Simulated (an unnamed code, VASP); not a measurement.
Given: the input of a run of VASP 6.6.1 on SnS.

INCAR

```
PREC = Accurate
ENCUT = 500
EDIFF = 1E-6
ISMEAR = -1
SIGMA = 0.05
LREAL = False
LASPH = True
NELM = 120
ALGO = Normal
ISIF = 2
LWAVE = False
LCHARG = False
GGA = B5
ALDAX = 1.0
AGGAX = 1.0
AGGAC = 1.0
ALDAC = 0.0
NBANDS = 50
GGA_COMPAT = False
```

Contents of KPOINTS:

```
regular mesh
0
Gamma
  3 7 6
```

File POSCAR:

```
SnS
1.0
   11.2741743471      0.0000000000      0.0000000000
    0.0000000000      4.0134047430      0.0000000000
    0.0000000000      0.0000000000      4.3627028232
Sn S
4 4
Direct
    0.8806000000      0.7500000000      0.8802000000
    0.6194000000      0.2500000000      0.3802000000
    0.3806000000      0.7500000000      0.6198000000
    0.1194000000      0.2500000000      0.1198000000
    0.1492000000      0.7500000000      0.5207000000
    0.3508000000      0.2500000000      0.0207000000
    0.6492000000      0.7500000000      0.9793000000
    0.8508000000      0.2500000000      0.4793000000
```

Potentials or basis: VASP PAW PBE potentials, release 64 (Sn_d, S).

The run is started by

```sh
$ cat potpaw_PBE.64/Sn_d/POTCAR potpaw_PBE.64/S/POTCAR > POTCAR
$ mpirun -np 1 vasp_std > vasp.out
```

Question: Set up the same calculation for the unnamed code. Potentials there: unnamed-code PAW.

Answer: As run (the cutoff follows the program's own potentials):

The input input.yaml:

```yaml
crystal:
  lattice:
    - [11.2741743471, 0.0, 0.0]
    - [0.0, 4.013404743, 0.0]
    - [0.0, 0.0, 4.3627028232]
  atoms:
    - { symbol: Sn, position: [0.8806, 0.75, 0.8802] }
    - { symbol: Sn, position: [0.6194, 0.25, 0.3802] }
    - { symbol: Sn, position: [0.3806, 0.75, 0.6198] }
    - { symbol: Sn, position: [0.1194, 0.25, 0.1198] }
    - { symbol: S, position: [0.1492, 0.75, 0.5207] }
    - { symbol: S, position: [0.3508, 0.25, 0.0207] }
    - { symbol: S, position: [0.6492, 0.75, 0.9793] }
    - { symbol: S, position: [0.8508, 0.25, 0.4793] }
hamiltonian:
  xc: blyp
  pseudopotentials: { kind: paw }
kpoints:
  mp_grid: { grid: [3, 7, 6] }
scf:
  occupations: { method: fermi_dirac, width: 0.05 }
output:
  forces: true
  stress: true
  eigenvalues: true
```

Potentials or basis: unnamed-code PAW.

The run is started by

```bash
$ dft run input.yaml --threads 2 --pin off --max-ram 5120MiB --backend cpu --events-out ev --progress --plain --runs-dir out
```

Both were run:

|  | VASP | unnamed code | unnamed code less VASP |
| --- | --- | --- | --- |
| gap on the k mesh at the Fermi level (eV) | 1.16 | 1.17 | +0.014 |
| least direct gap on the mesh (eV) | 1.25 | 1.27 | +0.018 |
| pressure (GPa) | 5.3 | 5.3 | +0.02 |
| traceless stress, the component that is largest in VASP (GPa) | 0.24 | 0.25 | +0.015 |
| rms of the force components (eV/Å) | 0.053 | 0.048 | -0.0048 |

VASP's potentials were made for PBE, not for BLYP. Atom by atom the forces differ by 0.007 eV/Å (rms over components). The functional is the same, so the differences come from potentials, cutoffs and numerics.

Noted on the unnamed code's run: odd divisions of the mesh miss points on the zone boundary, where band edges often lie, so the gap on the mesh can be too wide.

Cost of the runs:

- unnamed code: 10 s of wall time on 2 threads of an Arm Neoverse V1, started by `dft run input.yaml --threads 2 --pin off --max-ram 5120MiB --backend cpu --events-out ev --progress --plain --runs-dir out`.

Each time is that of a single run on a host shared with other jobs, which can slow it. A run may also have computed things that aren't shown. The unnamed code was a development build.
